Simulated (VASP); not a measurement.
Crystal: TiCo.

```
CELL_PARAMETERS angstrom
2.75031 0.00000 0.00000
0.00000 2.75031 0.00000
0.00000 0.00000 3.60487
ATOMIC_POSITIONS crystal
Ti 0.50000 0.50000 0.50000
Co 0.00000 0.00000 0.00000
```

| Property | Result |
| --- | --- |
| Program | VASP 6.6.1 |
| Task | relaxation of cell and atoms |
| Functional | PBE |
| Potentials or basis | VASP PAW PBE potentials, release 64 (Ti_sv, Co) |
| Cutoff | 550 eV |
| k mesh | 6 × 6 × 6 |
| Occupations | gaussian, width 0.1 eV |
| Spin | no spin polarisation |

At the start: pressure -7.0 GPa; volume 13.63 Å³/atom.

**Question.** How do energy, volume and symmetry change on relaxing?

**Answer.** Over 13 steps the energy falls by 124.6 meV/atom and the volume is 13.10 Å³/atom (-3.9 %); space group P4/mmm (No. 123, to 0.1 Å) before, Pm-3m (No. 221, to 0.1 Å).

The path:
```csv
step,energy change (eV),largest force (eV/Å),pressure (GPa),volume (Å³)
1,0.0000,0.0000,-6.96,27.27
2,-0.0649,0.0000,8.64,24.97
3,-0.0736,0.0000,4.04,25.53
4,-0.1245,0.0000,1.14,25.96
5,-0.1487,0.0000,-0.76,26.26
6,-0.2107,0.0000,-3.88,26.80
7,-0.1765,0.0000,-8.35,27.58
8,-0.2316,0.0000,-5.77,27.14
9,-0.2314,0.0000,-5.32,27.06
10,-0.2441,0.0000,-2.50,26.59
11,-0.2442,0.0000,-2.75,26.63
12,-0.2488,0.0000,-0.58,26.30
13,-0.2491,0.0000,0.06,26.20
```

Final structure:
```cif
data_structure
_symmetry_space_group_name_H-M 'P 1'
_symmetry_Int_Tables_number 1
_cell_length_a 2.9731
_cell_length_b 2.9731
_cell_length_c 2.9646
_cell_angle_alpha 90.000
_cell_angle_beta 90.000
_cell_angle_gamma 90.000
_cell_volume 26.20
loop_
_atom_site_label
_atom_site_type_symbol
_atom_site_fract_x
_atom_site_fract_y
_atom_site_fract_z
_atom_site_occupancy
Ti1 Ti 0.50000 0.50000 0.50000 1
Co1 Co 0.00000 0.00000 0.00000 1
```

Caveat: the k points lie up to 0.35 Å⁻¹ apart in the final cell, too coarse for converged energies and pressures of a metal; a cell axis changed by over 15 % at a fixed basis, so the end point is rough; the run has no spin polarisation.

Run time: the PBE cell relaxation behind this (2 atoms in its input) took 4.2 min on 4 MPI ranks of Intel Xeon Platinum 8259CL (Skylake/Cascade Lake). Command: `mpirun -np 4 vasp_std > vasp.out`. The host was shared, so the time is rough.
